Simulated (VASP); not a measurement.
# AlC3 (Pm-3m) in VASP: a series of runs

The runs below take AlC3 through relaxation of cell and atoms, single point, with revPBE+D3(BJ), PBE+D4.

Program: VASP 6.6.1. These are calculated values, not measurements. Logs are shortened: lines on timing, memory, paths and dates and some standing lists are left out, and cuts for length are marked.

## Step 1: The cell of the first run

The structure is cubic, space group Pm-3m (No. 221). The conventional cell has a = 3.208 Å, b = 3.208 Å, c = 3.208 Å, α = 90.00°, β = 90.00°, γ = 90.00°. Al (site symmetry m-3m) has 12 C at 2.27 Å within 3.0 Å. Within 3.0 Å of C (site symmetry 4/mmm) lie 4 Al at 2.27 Å and 8 C at 2.27 Å.

## Step 2: Relaxation of cell and atoms, revPBE+D3(BJ)

INCAR

```
ALGO = Normal
EDIFF = 1E-7
EDIFFG = -0.01
ENCUT = 600
GGA = RE
GGA_COMPAT = False
IBRION = 2
ISIF = 3
ISMEAR = 1
IVDW = 12
LASPH = True
LCHARG = False
LREAL = False
LWAVE = False
NELM = 120
NELMIN = 4
NSW = 80
PREC = Accurate
SIGMA = 0.15
```

KPOINTS

```
k-points
0
Gamma
  8 8 8
```

POSCAR

```
AlC3
1.0
    3.2079290000      0.0000000000      0.0000000000
    0.0000000000      3.2079290000      0.0000000000
    0.0000000000      0.0000000000      3.2079290000
Al C
1 3
Direct
    0.0000000000      0.0000000000      0.0000000000
    0.0000000000      0.5000000000      0.5000000000
    0.5000000000      0.0000000000      0.5000000000
    0.5000000000      0.5000000000      0.0000000000
```

Potentials or basis: VASP PAW PBE potentials, release 64 (Al, C).

The run is started by

```sh
$ cat potpaw_PBE.64/Al/POTCAR potpaw_PBE.64/C/POTCAR > POTCAR
$ mpirun -np 1 vasp_std > vasp.out
```

OUTCAR:

```text
EDIFF = 1E-7
   EDIFFG = -0.01
   ENCUT = 600
   GGA = RE
   IBRION = 2
   ISIF = 3
   ISMEAR = 1
   IVDW = 12
   LASPH = True
   LREAL = False
   NELM = 120
   NELMIN = 4
   NSW = 80
   PREC = Accurate
 IVDW          = 12

 ion  position               nearest neighbor table
   1  0.000  0.000  0.000-   2 2.27   3 2.27   4 2.27   2 2.27   3 2.27   2 2.27   4 2.27   2 2.27
                             3 2.27   4 2.27   3 2.27   4 2.27
   2  0.000  0.500  0.500-   1 2.27   1 2.27   1 2.27   1 2.27
   3  0.500  0.000  0.500-   1 2.27   1 2.27   1 2.27   1 2.27
   4  0.500  0.500  0.000-   1 2.27   1 2.27   1 2.27   1 2.27

  LATTYP: Found a simple cubic cell.
 ALAT       =     3.2079290000

  Lattice vectors:

 A1 = (   3.2079290000,   0.0000000000,   0.0000000000)
 A2 = (   0.0000000000,   3.2079290000,   0.0000000000)
 A3 = (   0.0000000000,   0.0000000000,   3.2079290000)

Analysis of symmetry for initial positions (statically):
=====================================================================
 Subroutine PRICEL returns:
 Original cell was already a primitive cell.

 Routine SETGRP: Setting up the symmetry group for a
 simple cubic supercell.

 Subroutine GETGRP returns: Found 48 space group operations
 (whereof 48 operations were pure point group operations)
 out of a pool of 48 trial point group operations.

The static configuration has the point symmetry O_h .

Analysis of symmetry for dynamics (positions and initial velocities):
=====================================================================
 Subroutine PRICEL returns:
 Original cell was already a primitive cell.

 Routine SETGRP: Setting up the symmetry group for a
 simple cubic supercell.

 Subroutine GETGRP returns: Found 48 space group operations
 (whereof 48 operations were pure point group operations)
 out of a pool of 48 trial point group operations.

The dynamic configuration has the point symmetry O_h .

 Subroutine INISYM returns: Found 48 space group operations
 (whereof 48 operations are pure point group operations),
 and found     1 'primitive' translations

----------------------------------------------------------------------------------------

                                     Primitive cell

  volume of cell :      33.0122

  direct lattice vectors                    reciprocal lattice vectors
     3.207929000  0.000000000  0.000000000     0.311727597  0.000000000  0.000000000
     0.000000000  3.207929000  0.000000000     0.000000000  0.311727597  0.000000000
     0.000000000  0.000000000  3.207929000     0.000000000  0.000000000  0.311727597

  length of vectors
     3.207929000  3.207929000  3.207929000     0.311727597  0.311727597  0.311727597

  position of ions in fractional coordinates (direct lattice)
     0.000000000  0.000000000  0.000000000
     0.000000000  0.500000000  0.500000000
     0.500000000  0.000000000  0.500000000
     0.500000000  0.500000000  0.000000000

  ion indices of the primitive-cell ions
   primitive index   ion index
                 1           1
                 2           2
                 3           3
                 4           4

----------------------------------------------------------------------------------------

 KPOINTS: k-points

Automatic generation of k-mesh.
 Grid dimensions read from file:
 generate k-points for:    8    8    8

 Generating k-lattice:

  Cartesian coordinates                     Fractional coordinates (reciprocal lattice)
     0.038965950  0.000000000  0.000000000     0.125000000  0.000000000  0.000000000
     0.000000000  0.038965950  0.000000000     0.000000000  0.125000000  0.000000000
     0.000000000  0.000000000  0.038965950     0.000000000  0.000000000  0.125000000

  Length of vectors
     0.038965950  0.038965950  0.038965950

  Shift w.r.t. Gamma in fractional coordinates (k-lattice)
     0.000000000  0.000000000  0.000000000

 Subroutine IBZKPT returns following result:
 ===========================================

 Found     35 irreducible k-points:

 Following reciprocal coordinates:
            Coordinates               Weight
  0.000000  0.000000  0.000000      1.000000
  0.125000  0.000000  0.000000      6.000000
  0.250000  0.000000  0.000000      6.000000
  0.375000  0.000000  0.000000      6.000000
  0.500000  0.000000  0.000000      3.000000
  0.125000  0.125000  0.000000     12.000000
[... 16 lines left out ...]
  0.375000  0.375000  0.125000     24.000000
  0.500000  0.375000  0.125000     24.000000
 [... further k-points ...]
   k-points           NKPTS =     35   k-points in BZ     NKDIM =     35   number of bands    NBANDS=     11
   number of dos      NEDOS =    301   number of ions     NIONS =      4
   total plane-waves  NPLWV =  21952
   dimension x,y,z NGX =    28 NGY =   28 NGZ =   28
   dimension x,y,z NGXF=    56 NGYF=   56 NGZF=   56
   ions per type =               1   3
   NGX,Y,Z   is equivalent  to a cutoff of  14.51, 14.51, 14.51 a.u.
   NGXF,Y,Z  is equivalent  to a cutoff of  29.02, 29.02, 29.02 a.u.
 SYSTEM =  unknown system
   PREC   = accura    normal or accurate (medium, high low for compatibility)
   ISTART =      0    job   : 0-new  1-cont  2-samecut
   ICHARG =      2    charge: 1-file 2-atom 10-const
   ISPIN  =      1    spin polarized calculation?
   LNONCOLLINEAR =      F non collinear calculations
   LSORBIT =      F    spin-orbit coupling
   LASPH  =      T    aspherical Exc in radial PAW
   ENCUT  =  600.0 eV  44.10 Ry    6.64 a.u.   6.41  6.41  6.41*2*pi/ulx,y,z
   NELM   =    120;   NELMIN=  4; NELMDL= -5     # of ELM steps
   EDIFF  = 0.1E-06   stopping-criterion for ELM
   LREAL  =      F    real-space projection
   EDIFFG = -.1E-01   stopping-criterion for IOM
   NSW    =     80    number of steps for IOM
   IBRION =      2    ionic relax: 0-MD 1-quasi-New 2-CG
   NFREE  =      1    steps in history (QN), initial steepest desc. (CG)
   ISIF   =      3    stress and relaxation
   ISYM   =      2    0-nonsym 1-usesym 2-fastsym
   POTIM  = 0.5000    time-step for ionic-motion
   TEBEG  =    0.0;   TEEND  =   0.0 temperature during run
   PSTRESS=    0.0 pullay stress
   NELECT =      15.0000    total number of electrons
   NUPDOWN=      -1.0000    fix difference up-down
   EMIN   =  10.00;   EMAX   =-10.00  energy-range for DOS
   EFERMI =   0.00;   METHOD = LEGACY
   ISMEAR =     1;   SIGMA  =   0.15  broadening in eV -4-tet -1-fermi 0-gaus
   EFERMI_NEDOS =   21; number of points for ismear=-14 and -15
   IALGO  =     38    algorithm
   IMIX   =      4    mixing-type and parameters
     AMIX     =   0.40;   BMIX     =  1.00
     AMIX_MAG =   1.60;   BMIX_MAG =  1.00
  volume/ion in A,a.u.               =       8.25        55.69
  Fermi-wavevector in a.u.,A,eV,Ry     =   1.258579  2.378370 21.551918  1.584021
  Thomas-Fermi vector in A             =   2.392182
   LORBIT       =      0    0 simple, 1 ext, 2 COOP (PROOUT), +10 PAW based schemes
   GGA     = RE    functional components
   LHFCALC =     F    Hartree Fock is set to
   AEXX    =    0.0000 exact exchange contribution
   IVDW    =    12    specifies the selected vdW correction
   LEPSILON=     F    determine dielectric tensor
   LRPA    =     F    only Hartree local field effects (RPA)
 conjugate gradient relaxation of ions
 non-spin polarized calculation
 Methfessel and Paxton  Order N= 1 SIGMA  =   0.15
  energy-cutoff  :      600.00
  volume of cell :       33.01
 maximum number of plane-waves:      1141
 NGX is ok and might be reduce to    28

--------------------------------------- Ionic step        1  -------------------------------------------

 number of electron      15.0000000 magnetization

 Free energy of the ion-electron system (eV)
  ---------------------------------------------------
  ext. energy  EPLUGINS =         0.00000000
  ---------------------------------------------------
  free energy    TOTEN  =       -19.33451513 eV

  energy without entropy =      -19.32981413  energy(sigma->0) =      -19.33294813

------------------------ aborting loop because EDIFF is reached ----------------------------------------

 Edisp (eV)   -1.79260

 E8    (eV) :    -1.1433

  FORCE on cell =-STRESS in cart. coord.  units (eV):
  Direction    XX          YY          ZZ          XY          YZ          ZX
  --------------------------------------------------------------------------------------
  -------------------------------------------------------------------------------------
  Total      -1.29943    -1.29943    -1.29943     0.00000     0.00000     0.00000
  in kB     -63.06499   -63.06499   -63.06499     0.00000     0.00000     0.00000
  external pressure =      -63.06 kB  Pullay stress =        0.00 kB
[... 65 lines left out ...]
  energy  without entropy=      -21.1474631483  energy(sigma->0) =      -21.14999481

--------------------------------------- Ionic step        3  -------------------------------------------

 number of electron      15.0000000 magnetization

 Free energy of the ion-electron system (eV)
  ---------------------------------------------------
  ext. energy  EPLUGINS =         0.00000000
  ---------------------------------------------------
  free energy    TOTEN  =       -19.28676540 eV

  energy without entropy =      -19.28257212  energy(sigma->0) =      -19.28536764

 E-fermi :   9.8597     XC(G=0): -12.4048

 val. band max:        9.8404018795   @ k =   0.5000   0.2500   0.1250
 cond. band min:       9.8939219638   @ k =   0.3750   0.3750   0.1250
 fundamental gap:      0.0535200843
 Fermi energy:         9.8596776995

 k-point     1 :       0.0000    0.0000    0.0000
  band No.  band energies     occupation
      1      -8.1340      2.00000
      2       3.1747      2.00000
      3       3.1747      2.00000
      4       3.6324      2.00000
      5       3.6324      2.00000
      6       3.6324      2.00000
      7      11.2480     -0.00000
      8      11.2480     -0.00000
      9      11.2480     -0.00000
     10      11.9793     -0.00000
     11      14.3692      0.00000
[... 309 lines left out ...]
 k-point    24 :       0.5000    0.3750    0.1250
  band No.  band energies     occupation
      1      -3.5872      2.00000
      2      -2.7275      2.00000
      3      -0.6699      2.00000
      4       1.4826      2.00000
      5       5.4505      2.00000
      6       6.3973      2.00000
      7       8.0757      2.00000
      8      10.4268     -0.00000
      9      11.3300     -0.00000
     10      12.5403     -0.00000
     11      14.1016      0.00000

 [... further k-points ...]

------------------------ aborting loop because EDIFF is reached ----------------------------------------

 Edisp (eV)   -1.86581

 E8    (eV) :    -1.1903

  FORCE on cell =-STRESS in cart. coord.  units (eV):
  Direction    XX          YY          ZZ          XY          YZ          ZX
  --------------------------------------------------------------------------------------
  -------------------------------------------------------------------------------------
  Total       0.00246     0.00246     0.00246     0.00000    -0.00000     0.00000
  in kB       0.12429     0.12429     0.12429     0.00000    -0.00000     0.00000
  external pressure =        0.12 kB  Pullay stress =        0.00 kB
[... 19 lines left out ...]
  FREE ENERGIE OF THE ION-ELECTRON SYSTEM (eV)
  ---------------------------------------------------
  free  energy   TOTEN  =       -21.1525711439 eV

  energy  without entropy=      -21.1483778578  energy(sigma->0) =      -21.15117338

 reached required accuracy - stopping structural energy minimisation
```

Wall time 22 s (1 thread of Intel Xeon 8481C, shared host); peak memory 0.17 GiB.

Results:

```
Free energy                           : -21.1526 eV
Relaxed volume                        : 7.94 Å³/atom
Relaxed cell                          : a = 3.167 Å, b = 3.167 Å, c = 3.167 Å, α = 90.00°, β = 90.00°, γ = 90.00°
Space group after relaxing (to 0.1 Å) : Pm-3m (No. 221)
Energy gained by relaxing             : 6.4 meV/atom
Ionic steps                           : 3
Pressure after relaxing               : 0.0 GPa
Band gap on the k mesh                : zero (an odd number of electrons rules out a gap without spin polarisation)
Dispersion energy per atom            : -0.466 eV
```

Step by step:
| step | energy change (eV) | largest force (eV/Å) | pressure (GPa) | volume (Å³) |
| --- | --- | --- | --- | --- |
| 1 | 0.0000 | 0.0000 | -6.31 | 33.01 |
| 2 | -0.0241 | 0.0000 | 1.54 | 31.48 |
| 3 | -0.0255 | 0.0000 | 0.01 | 31.76 |

Final structure:
```
CELL_PARAMETERS angstrom
3.16673 0.00000 0.00000
0.00000 3.16673 0.00000
0.00000 0.00000 3.16673
ATOMIC_POSITIONS crystal
Al 0.00000 0.00000 0.00000
C 0.00000 0.50000 0.50000
C 0.50000 0.00000 0.50000
C 0.50000 0.50000 0.00000
```

Caveat: the PAW data sets were made with another functional, which shifts forces and pressure a little; an odd number of electrons without spin polarisation forces a metal; a magnetic or distorted state may lie lower.

## Step 3: Single point, revPBE+D3(BJ)

This run uses another cell than the first one, of 7.96 Å³/atom.

INCAR

```
PREC = Accurate
ENCUT = 600
EDIFF = 1E-6
ISMEAR = 1
SIGMA = 0.15
LREAL = False
LASPH = True
NELM = 120
ALGO = Normal
ISIF = 2
LWAVE = False
LCHARG = True
GGA = RE
IVDW = 12
LELF = True
LVHAR = True
NBANDS = 16
GGA_COMPAT = False
```

KPOINTS

```
regular mesh
0
Gamma
  8 8 8
```

POSCAR

```
AlC3
1.0
    3.1697744084      0.0000000000      0.0000000000
    0.0000000000      3.1697744084      0.0000000000
    0.0000000000      0.0000000000      3.1697744084
Al C
1 3
Direct
    0.0000000000      0.0000000000      0.0000000000
    0.0000000000      0.5000000000      0.5000000000
    0.5000000000      0.0000000000      0.5000000000
    0.5000000000      0.5000000000      0.0000000000
```

Potentials or basis: VASP PAW PBE potentials, release 64 (Al, C).

The run is started by

```sh
$ cat potpaw_PBE.64/Al/POTCAR potpaw_PBE.64/C/POTCAR > POTCAR
$ mpirun -np 1 vasp_std > vasp.out
```

OUTCAR:

```text
PREC = Accurate
   ENCUT = 600
   EDIFF = 1E-6
   ISMEAR = 1
   LREAL = False
   LASPH = True
   NELM = 120
   ISIF = 2
   GGA = RE
   IVDW = 12
 IVDW          = 12

 ion  position               nearest neighbor table
   1  0.000  0.000  0.000-   2 2.24   3 2.24   4 2.24   2 2.24   3 2.24   2 2.24   4 2.24   2 2.24
                             3 2.24   4 2.24   3 2.24   4 2.24
   2  0.000  0.500  0.500-   1 2.24   1 2.24   1 2.24   1 2.24
   3  0.500  0.000  0.500-   1 2.24   1 2.24   1 2.24   1 2.24
   4  0.500  0.500  0.000-   1 2.24   1 2.24   1 2.24   1 2.24

[... 660 lines left out ...]
  Direction    XX          YY          ZZ          XY          YZ          ZX
  --------------------------------------------------------------------------------------
  -------------------------------------------------------------------------------------
  Total      -0.09308    -0.09308    -0.09308     0.00000     0.00000    -0.00000
  in kB      -4.68244    -4.68244    -4.68244     0.00000     0.00000    -0.00000
  external pressure =       -4.68 kB  Pullay stress =        0.00 kB

 VOLUME and BASIS-vectors are now :
 -----------------------------------------------------------------------------
  energy-cutoff  :      600.00
  volume of cell :       31.85
      direct lattice vectors                 reciprocal lattice vectors
     3.169774408  0.000000000  0.000000000     0.315479864  0.000000000  0.000000000
     0.000000000  3.169774408  0.000000000     0.000000000  0.315479864  0.000000000
     0.000000000  0.000000000  3.169774408     0.000000000  0.000000000  0.315479864

 POSITION                                       TOTAL-FORCE (eV/Angst)
 -----------------------------------------------------------------------------------
      0.00000      0.00000      0.00000         0.000000      0.000000      0.000000
      0.00000      1.58489      1.58489         0.000000      0.000000      0.000000
      1.58489      0.00000      1.58489         0.000000      0.000000      0.000000
      1.58489      1.58489      0.00000         0.000000      0.000000      0.000000
 -----------------------------------------------------------------------------------
    total drift:                                0.000000      0.000000      0.000000

  FREE ENERGIE OF THE ION-ELECTRON SYSTEM (eV)
  ---------------------------------------------------
  free  energy   TOTEN  =       -21.1509445173 eV

  energy  without entropy=      -21.1466584128  energy(sigma->0) =      -21.14951582
```

OSZICAR:

```text
N       E                     dE             d eps       ncg     rms          rms(c)
DAV:   1     0.280281467028E+02    0.28028E+02   -0.69145E+03  1128   0.893E+02
DAV:   2    -0.178858419609E+02   -0.45914E+02   -0.41285E+02  1560   0.157E+02
DAV:   3    -0.196118480464E+02   -0.17260E+01   -0.17077E+01  1336   0.266E+01
DAV:   4    -0.196208509422E+02   -0.90029E-02   -0.90020E-02  1408   0.231E+00
DAV:   5    -0.196209323818E+02   -0.81440E-04   -0.81440E-04  1368   0.215E-01    0.411E+00
DAV:   6    -0.193668189252E+02    0.25411E+00   -0.16033E-01  1192   0.230E+00    0.224E+00
DAV:   7    -0.192939345843E+02    0.72884E-01   -0.98815E-02  1344   0.184E+00    0.567E-01
DAV:   8    -0.192907970803E+02    0.31375E-02   -0.37827E-03  1392   0.419E-01    0.113E-01
DAV:   9    -0.192906852903E+02    0.11179E-03   -0.43299E-04  1240   0.128E-01    0.397E-02
DAV:  10    -0.192906797396E+02    0.55507E-05   -0.18296E-05  1416   0.276E-02    0.102E-02
DAV:  11    -0.192906807140E+02   -0.97439E-06   -0.27253E-06  1344   0.111E-02
   1 F= -.21150945E+02 E0= -.21149516E+02  d E =-.428610E-02
```

stdout:

```text
POSCAR found type information on POSCAR AlC
 POSCAR found :  2 types and       4 ions
 scaLAPACK will be used
 -----------------------------------------------------------------------------
|                                                                             |
|                                                                             |
|     You enforced a specific xc type in the INCAR file but a different       |
|     I HOPE YOU KNOW WHAT YOU ARE DOING!                                     |
|                                                                             |
 -----------------------------------------------------------------------------

 LDA part: xc-table for (Slater+PW92), standard interpolation
 POSCAR, INCAR and KPOINTS ok, starting setup
 FFT: planning ... GRIDC
 FFT: planning ... GRID_SOFT
 FFT: planning ... GRID
 WAVECAR not read
 entering main loop
```

It took 17 s on 1 thread of Intel Xeon 8481C, shared host; peak memory 0.17 GiB.

Results:

```yaml
Free_energy: -21.1509 eV
Pressure: -0.5 GPa
Band_gap_on_the_k_mesh: zero (an odd number of electrons rules out a gap without spin polarisation)
Dispersion_energy_per_atom: -0.465 eV
```

Caveat: the PAW data sets were made with another functional, which shifts forces and pressure a little; an odd number of electrons without spin polarisation forces a metal; a magnetic or distorted state may lie lower.

(Part 1 of 2 ends here.)

The gap in the log of VASP goes by the Fermi energy; the results here count the filled bands.